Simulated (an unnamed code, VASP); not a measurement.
## NaGeCl3: VASP beside the unnamed code

```xyz
5
Lattice="5.2687 0.0000 0.0000 0.0000 5.1909 0.0000 0.0000 0.0000 5.1909" Properties=species:S:1:pos:R:3 pbc="T T T"
Na    0.0000    0.0000    0.0000
Ge    2.6344    2.5954    2.5954
Cl    2.6344    2.5954    0.0000
Cl    2.6344    0.0000    2.5954
Cl    0.0000    2.5954    2.5954
```

Change from the starting cell: uniaxial_x strain +1.5%.

Alike in both runs: task single point; functional r2SCAN; k mesh 6 × 6 × 6; no spin polarisation.

```csv
,VASP,unnamed code
version,VASP 6.6.1,unnamed code
potentials or method,"VASP PAW PBE potentials, release 64 (Na_pv, Ge_d, Cl)","plane waves, PAW"
plane-wave cutoff (eV),520,500
occupations,"gaussian, width 0.01 eV",fixed
valence electrons in the cell,42,44
```

The unnamed code gave:

- gap on the k mesh at the Fermi level (eV): 0.77
- pressure (GPa): -0.6
- traceless stress, the component that is largest in VASP (GPa): -0.48

Problem. What did VASP give for the same quantities?

Solution. gap on the k mesh at the Fermi level (eV): 0.78; pressure (GPa): -0.7; traceless stress, the component that is largest in VASP (GPa): -0.48.

VASP's potentials were made for PBE, not for r2SCAN. VASP's potentials hold 42 valence electrons a cell and the unnamed code's 44, so a difference there can come from the potentials and not from the codes.

Time and hardware:

- unnamed code: 24 s of wall time on 2 threads of an Arm Neoverse N1, started by `dft run input.yaml --threads 2 --pin off --max-ram 2211MiB --backend cpu --events-out ev --progress --plain --runs-dir out`.

Each time is that of a single run on a shared host, so it is rough. A run may also have computed things that aren't shown. The unnamed code was a development build. These times show the scale of the cost.
